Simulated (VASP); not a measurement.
# Sn4S8F (a cell with a defect) in VASP: single point with PBE+D3(BJ)

Aim: the single point of Sn4S8F (a cell with a defect) with PBE+D3(BJ).

Everything below comes from runs of VASP 6.6.1. Logs are shortened: lines on timing, memory, paths and dates and some standing lists are left out, and cuts for length are marked.

**1. The cell of the first run**

The cell holds a defect, 13 atoms: a = 7.210 Å, b = 6.244 Å, c = 5.460 Å, α = 90.00°, β = 90.00°, γ = 90.00°.

**2. Single point, PBE+D3(BJ), collinear spin, zero start**

INCAR reads:

```
SYSTEM = Sn4S8F
PREC = Accurate
ENCUT = 520
EDIFF = 1E-6
ISMEAR = 0
SIGMA = 0.05
LREAL = .False.
LASPH = .True.
NELM = 150
ALGO = Normal
ISIF = 2
LWAVE = .False.
LCHARG = .False.
ISPIN = 2
MAGMOM = 0 0 0 0 0 0 0 0 0 0 0 0 0
LORBIT = 11
GGA = PE
IVDW = 12
NBANDS = 72
```

KPOINTS reads:

```
regular mesh
0
Gamma
  2 2 3
  0 0 0
```

POSCAR reads:

```
Sn4S8F
1.0
   -3.6050000000     -6.2440430000      0.0000000000
    5.4075000000     -3.1220220000      0.0000000000
    0.0000000000      0.0000000000      5.4600000000
Sn S F
4 8 1
Direct
    0.7584880798      0.4974240458      0.0457223443
    0.5150806160     -0.0038236485     -0.0253001832
    0.2553620602      0.4893925524     -0.0332355311
   -0.0080970336     -0.0035296914     -0.0421386447
    0.5341151636      0.6473942052      0.7439260073
    0.4959335699      0.3134950568      0.2632183150
    0.2583426435      0.1520608839      0.6967137363
    0.2450525180      0.8425746329      0.2263994505
   -0.0178354606      0.6445346583      0.7296670330
    0.0192307546      0.3164338179      0.2610051282
    0.7526393502      0.1807833301      0.7144531136
    0.7554990027      0.8469782533      0.2750866300
    0.2778562610      0.6316622877      0.4608490842
```

Potentials or basis: VASP PAW PBE potentials, release 64 (Sn_d, S, F).

Launch:

```console
> cat potpaw_PBE.64/Sn_d/POTCAR potpaw_PBE.64/S/POTCAR potpaw_PBE.64/F/POTCAR > POTCAR
> mpirun -np 1 vasp_std > vasp.out
```

OUTCAR:

```text
SYSTEM = Sn4S8F
   PREC = Accurate
   ENCUT = 520
   EDIFF = 1E-6
   ISMEAR = 0
   LREAL = .False.
   LASPH = .True.
   NELM = 150
   ISIF = 2
   ISPIN = 2
   LORBIT = 11
   GGA = PE
   IVDW = 12
 IVDW          = 12

 ion  position               nearest neighbor table
   1  0.758  0.497  0.046-  10 2.49   5 2.49   6 2.51  12 2.52   9 2.53  11 2.68   4 3.57   4 3.58
                             2 3.60   3 3.61   2 3.61   3 3.65
   2  0.515  0.996  0.975-  11 2.51   5 2.52   6 2.54  12 2.56   8 2.57   7 2.58   4 3.44   1 3.60
                             3 3.60   1 3.61   3 3.68
   3  0.255  0.489  0.967-   5 2.55   9 2.55   7 2.57  10 2.58   6 2.61   8 2.62   2 3.60   1 3.61
                             4 3.62   1 3.65   2 3.68   4 3.69
   4  0.992  0.996  0.958-  11 2.46   9 2.53   8 2.53   7 2.58  10 2.60  12 2.60   2 3.44   1 3.57
                             1 3.58   3 3.62   3 3.69
   5  0.534  0.647  0.744-   1 2.49   2 2.52   3 2.55
   6  0.496  0.313  0.263-   1 2.51   2 2.54   3 2.61
   7  0.258  0.152  0.697-   3 2.57   4 2.58   2 2.58
   8  0.245  0.843  0.226-  13 1.85   4 2.53   2 2.57   3 2.62
   9  0.982  0.645  0.730-   4 2.53   1 2.53   3 2.55
  10  0.019  0.316  0.261-   1 2.49   3 2.58   4 2.60
  11  0.753  0.181  0.714-   4 2.46   2 2.51   1 2.68
  12  0.755  0.847  0.275-   1 2.52   2 2.56   4 2.60
  13  0.278  0.632  0.461-   8 1.85

  LATTYP: Found a simple orthorhombic cell.
 ALAT       =     5.4600000000
 B/A-ratio  =     1.1435976870
 C/A-ratio  =     1.3205127949

  Lattice vectors:

 A1 = (   0.0000000000,   0.0000000000,  -5.4600000000)
 A2 = (   5.4075000000,  -3.1220220000,   0.0000000000)
 A3 = (  -3.6050000000,  -6.2440430000,   0.0000000000)

Analysis of symmetry for initial positions (statically):
=====================================================================
 Subroutine PRICEL returns:
 Original cell was already a primitive cell.

 Routine SETGRP: Setting up the symmetry group for a
 simple orthorhombic supercell.

 Subroutine GETGRP returns: Found  1 space group operations
 (whereof  1 operations were pure point group operations)
 out of a pool of  8 trial point group operations.

The static configuration has the point symmetry C_1 .

Analysis of symmetry for dynamics (positions and initial velocities):
=====================================================================
 Subroutine PRICEL returns:
 Original cell was already a primitive cell.

 Routine SETGRP: Setting up the symmetry group for a
 simple orthorhombic supercell.

 Subroutine GETGRP returns: Found  1 space group operations
 (whereof  1 operations were pure point group operations)
 out of a pool of  8 trial point group operations.

The dynamic configuration has the point symmetry C_1 .

Analysis of structural, dynamic, and magnetic symmetry:
=====================================================================
 Subroutine PRICEL returns:
 Original cell was already a primitive cell.

 Routine SETGRP: Setting up the symmetry group for a
 simple orthorhombic supercell.

 Subroutine GETGRP returns: Found  1 space group operations
 (whereof  1 operations were pure point group operations)
 out of a pool of  8 trial point group operations.

The overall configuration has the point symmetry C_1 .

 Subroutine INISYM returns: Found  1 space group operations
 (whereof  1 operations are pure point group operations),
 and found     1 'primitive' translations

----------------------------------------------------------------------------------------

                                     Primitive cell

  volume of cell :     245.8068

  direct lattice vectors                    reciprocal lattice vectors
    -3.605000000 -6.244043000  0.000000000    -0.069348136 -0.120114479  0.000000000
     5.407500000 -3.122022000  0.000000000     0.138696250 -0.080076319  0.000000000
     0.000000000  0.000000000  5.460000000     0.000000000  0.000000000  0.183150183

  length of vectors
     7.209999860  6.244043371  5.460000000     0.138696258  0.160152635  0.183150183

  position of ions in fractional coordinates (direct lattice)
     0.758488080  0.497424046  0.045722344
     0.515080616  0.996176351  0.974699817
     0.255362060  0.489392552  0.966764469
     0.991902966  0.996470309  0.957861355
     0.534115164  0.647394205  0.743926007
     0.495933570  0.313495057  0.263218315
     0.258342644  0.152060884  0.696713736
     0.245052518  0.842574633  0.226399450
     0.982164539  0.644534658  0.729667033
     0.019230755  0.316433818  0.261005128
     0.752639350  0.180783330  0.714453114
     0.755499003  0.846978253  0.275086630
     0.277856261  0.631662288  0.460849084

  ion indices of the primitive-cell ions
   primitive index   ion index
                 1           1
                 2           2
                 3           3
[... 44 lines left out ...]
  0.500000 -0.000000  0.333333      2.000000
  0.000000  0.500000  0.333333      2.000000
  0.500000  0.500000  0.333333      2.000000
   k-points           NKPTS =      8   k-points in BZ     NKDIM =      8   number of bands    NBANDS=     72
   number of dos      NEDOS =    301   number of ions     NIONS =     13
   total plane-waves  NPLWV = 108864
   dimension x,y,z NGX =    54 NGY =   48 NGZ =   42
   dimension x,y,z NGXF=   108 NGYF=   96 NGZF=   84
   ions per type =               4   8   1
   NGX,Y,Z   is equivalent  to a cutoff of  12.45, 12.78, 12.79 a.u.
   NGXF,Y,Z  is equivalent  to a cutoff of  24.90, 25.56, 25.58 a.u.
 SYSTEM =  Sn4S8F
   PREC   = accura    normal or accurate (medium, high low for compatibility)
   ISTART =      0    job   : 0-new  1-cont  2-samecut
   ICHARG =      2    charge: 1-file 2-atom 10-const
   ISPIN  =      2    spin polarized calculation?
   LNONCOLLINEAR =      F non collinear calculations
   LSORBIT =      F    spin-orbit coupling
   LASPH  =      T    aspherical Exc in radial PAW
   ENCUT  =  520.0 eV  38.22 Ry    6.18 a.u.  13.41 11.61 10.15*2*pi/ulx,y,z
   NELM   =    150;   NELMIN=  2; NELMDL= -5     # of ELM steps
   EDIFF  = 0.1E-05   stopping-criterion for ELM
   LREAL  =      F    real-space projection
   EDIFFG = 0.1E-04   stopping-criterion for IOM
   NSW    =      0    number of steps for IOM
   IBRION =     -1    ionic relax: 0-MD 1-quasi-New 2-CG
   NFREE  =      0    steps in history (QN), initial steepest desc. (CG)
   ISIF   =      2    stress and relaxation
   ISYM   =      2    0-nonsym 1-usesym 2-fastsym
   POTIM  = 0.5000    time-step for ionic-motion
   TEBEG  =    0.0;   TEEND  =   0.0 temperature during run
   PSTRESS=    0.0 pullay stress
   NELECT =     111.0000    total number of electrons
   NUPDOWN=      -1.0000    fix difference up-down
   EMIN   =  10.00;   EMAX   =-10.00  energy-range for DOS
   EFERMI =   0.00;   METHOD = LEGACY
   ISMEAR =     0;   SIGMA  =   0.05  broadening in eV -4-tet -1-fermi 0-gaus
   EFERMI_NEDOS =   21; number of points for ismear=-14 and -15
   IALGO  =     38    algorithm
   IMIX   =      4    mixing-type and parameters
     AMIX     =   0.40;   BMIX     =  1.00
     AMIX_MAG =   1.60;   BMIX_MAG =  1.00
  volume/ion in A,a.u.               =      18.91       127.60
  Fermi-wavevector in a.u.,A,eV,Ry     =   1.255985  2.373468 21.463178  1.577499
  Thomas-Fermi vector in A             =   2.389715
   LORBIT       =     11    0 simple, 1 ext, 2 COOP (PROOUT), +10 PAW based schemes
   GGA     = PE    functional components
   LHFCALC =     F    Hartree Fock is set to
   AEXX    =    0.0000 exact exchange contribution
   IVDW    =    12    specifies the selected vdW correction
   LEPSILON=     F    determine dielectric tensor
   LRPA    =     F    only Hartree local field effects (RPA)
 spin polarized calculation
 Gauss-broadening in eV      SIGMA  =   0.05
  energy-cutoff  :      520.00
  volume of cell :      245.81
 maximum number of plane-waves:      6653
 NGX is ok and might be reduce to    54
   NGX = 27   NGY = 23   NGZ = 21

 number of electron     110.9999986 magnetization       0.0010655

 number of electron     110.9999986 magnetization      -0.0003262

 Free energy of the ion-electron system (eV)
  ---------------------------------------------------
  ext. energy  EPLUGINS =         0.00000000
  ---------------------------------------------------
  free energy    TOTEN  =       -52.94840043 eV

  energy without entropy =      -52.93897599  energy(sigma->0) =      -52.94368821

 E-fermi :   7.1190     XC(G=0): -10.4017

 val. band max:        7.1126197318   @ k =   0.0000   0.0000   0.3333
 cond. band min:       7.1258277082   @ k =   0.5000  -0.0000   0.3333
 fundamental gap:      0.0132079764
 Fermi energy:         7.1189820659

 spin component 1

 k-point     1 :       0.0000    0.0000    0.0000
  band No.  band energies     occupation
      1     -16.6840      1.00000
      2     -14.8737      1.00000
      3     -14.8470      1.00000
      4     -14.7784      1.00000
      5     -14.7700      1.00000
      6     -14.7694      1.00000
[... 549 lines left out ...]
     66      12.2142      0.00000
     67      12.4836      0.00000
 Fermi energy:         7.1189820659

 spin component 2

 k-point     1 :       0.0000    0.0000    0.0000
  band No.  band energies     occupation
      1     -16.6841      1.00000
      2     -14.8737      1.00000
      3     -14.8470      1.00000
      4     -14.7784      1.00000
      5     -14.7700      1.00000
      6     -14.7694      1.00000
[... 549 lines left out ...]
     66      12.2142      0.00000
     67      12.4836      0.00000
 [bands above 67 left out]

------------------------ aborting loop because EDIFF is reached ----------------------------------------

 Edisp (eV)   -4.55281

 E8    (eV) :    -1.8464

  FORCE on cell =-STRESS in cart. coord.  units (eV):
  Direction    XX          YY          ZZ          XY          YZ          ZX
  --------------------------------------------------------------------------------------
  -------------------------------------------------------------------------------------
  Total      11.51815    12.80015    11.93990     2.39536    -0.77565    -0.94520
  in kB      75.07575    83.43187    77.82472    15.61303    -5.05570    -6.16083
  external pressure =       78.78 kB  Pullay stress =        0.00 kB

 VOLUME and BASIS-vectors are now :
 -----------------------------------------------------------------------------
  energy-cutoff  :      520.00
  volume of cell :      245.81
      direct lattice vectors                 reciprocal lattice vectors
    -3.605000000 -6.244043000  0.000000000    -0.069348136 -0.120114479  0.000000000
     5.407500000 -3.122022000  0.000000000     0.138696250 -0.080076319  0.000000000
     0.000000000  0.000000000  5.460000000     0.000000000  0.000000000  0.183150183

 POSITION                                       TOTAL-FORCE (eV/Angst)
 -----------------------------------------------------------------------------------
     -0.04453     -6.28900      0.24964         0.006267      0.000023     -0.026476
      3.52996     -6.32627      5.32186        -0.009647     -0.010398     -0.009071
      1.72581     -3.12239      5.27853        -0.001669      0.004699     -0.003183
      1.81260     -9.30449      5.22992         0.009653      0.016724      0.000103
      1.57530     -5.35622      4.06184        -0.003630     -0.004138      0.022471
     -0.09262     -4.07537      1.43717         0.001778     -0.018785     -0.013094
     -0.10906     -2.08784      3.80406         0.005998     -0.011844      0.020315
      3.67281     -4.16066      1.23614         0.013269      0.021254      0.012649
     -0.05538     -8.14493      3.98398         0.002808     -0.033000     -0.005365
      1.64179     -1.10799      1.42509         0.020493     -0.005861      0.001288
     -1.73568     -5.26392      3.90091        -0.019672     -0.000019      0.009408
      1.85646     -7.36165      1.50197         0.000013      0.000021     -0.010154
      2.41404     -3.70701      2.51624        -0.025663      0.041323      0.001111
 -----------------------------------------------------------------------------------
    total drift:                               -0.001550     -0.000170      0.000135

  FREE ENERGIE OF THE ION-ELECTRON SYSTEM (eV)
  ---------------------------------------------------
  free  energy   TOTEN  =       -57.5012120206 eV

  energy  without entropy=      -57.4917875835  energy(sigma->0) =      -57.49649980

 total charge

# of ion       s       p       d       tot
------------------------------------------
    1        1.037   1.111  10.168  12.317
    2        1.036   1.087  10.161  12.285
    3        1.059   1.026  10.136  12.221
    4        1.058   1.084  10.153  12.295
    5        1.377   2.345   0.000   3.722
    6        1.375   2.338   0.000   3.713
    7        1.377   2.315   0.000   3.691
    8        1.389   2.234   0.000   3.622
    9        1.373   2.349   0.000   3.721
   10        1.373   2.337   0.000   3.711
   11        1.372   2.351   0.000   3.723
   12        1.370   2.346   0.000   3.717
   13        1.766   4.280   0.000   6.046
--------------------------------------------------
tot         16.961  27.203  40.619  84.782

 magnetization (x)

# of ion       s       p       d       tot
------------------------------------------
    1       -0.000  -0.000   0.000  -0.000
    2       -0.000  -0.000  -0.000  -0.000
    3       -0.000  -0.000  -0.000  -0.000
    4       -0.000  -0.000  -0.000  -0.000
    5       -0.000  -0.000   0.000  -0.000
    6       -0.000  -0.000   0.000  -0.000
    7       -0.000  -0.000   0.000  -0.000
    8       -0.000  -0.000   0.000  -0.000
    9       -0.000  -0.000   0.000  -0.000
   10       -0.000  -0.000   0.000  -0.000
   11       -0.000  -0.000   0.000  -0.000
   12       -0.000  -0.000   0.000  -0.000
   13       -0.000  -0.000   0.000  -0.000
--------------------------------------------------
tot         -0.000  -0.000  -0.000  -0.000
```

Wall time 6.1 min (1 thread of Intel Xeon Platinum 8488C (Sapphire Rapids), shared host); peak memory 0.5 GiB.

Results:

```yaml
Free_energy: -57.5012 eV
Pressure: 7.9 GPa
Largest_force: 0.049 eV/Å
Net_moment: 0.00 μB per cell
Valence_electrons_inside_the_program's_atomic_spheres: Sn 12.32, 12.29, 12.22 (each value once); S 3.72, 3.71, 3.69, 3.62 (each value once); F 6.05
Dispersion_energy_per_atom: -0.350 eV
```

Forces in eV/Å, atoms in the order of the input:
```
Sn   0.006  0.000 -0.026
Sn  -0.010 -0.010 -0.009
Sn  -0.002  0.005 -0.003
Sn   0.010  0.017  0.000
S   -0.004 -0.004  0.022
S    0.002 -0.019 -0.013
S    0.006 -0.012  0.020
S    0.013  0.021  0.013
S    0.003 -0.033 -0.005
S    0.020 -0.006  0.001
S   -0.020  0.000  0.009
S    0.000  0.000 -0.010
F   -0.026  0.041  0.001
```

Levels at points of the mesh, in eV from the Fermi level:
Spin up:
```csv
k point,band 53,band 54,band 55,band 56,band 57,band 58
"(0.00, 0.00, 0.00)",-1.19,-1.06,-0.82,0.16,0.84,1.10
"(0.50, 0.00, 0.00)",-1.40,-1.27,-0.87,0.29,1.19,1.41
"(0.00, 0.50, 0.00)",-1.05,-0.98,-0.91,-0.14,0.91,1.08
"(0.50, 0.50, 0.00)",-1.43,-0.90,-0.84,-0.22,1.41,1.60
```
Spin down:
| k point | band 53 | band 54 | band 55 | band 56 | band 57 | band 58 |
| --- | --- | --- | --- | --- | --- | --- |
| (0.00, 0.00, 0.00) | -1.19 | -1.06 | -0.82 | 0.16 | 0.84 | 1.10 |
| (0.50, 0.00, 0.00) | -1.40 | -1.27 | -0.87 | 0.29 | 1.19 | 1.41 |
| (0.00, 0.50, 0.00) | -1.05 | -0.98 | -0.91 | -0.14 | 0.91 | 1.08 |
| (0.50, 0.50, 0.00) | -1.43 | -0.90 | -0.84 | -0.22 | 1.41 | 1.60 |

Caveat: the k points lie up to 0.50 Å⁻¹ apart; spin-orbit coupling is left out, which moves the levels of the heavy elements.
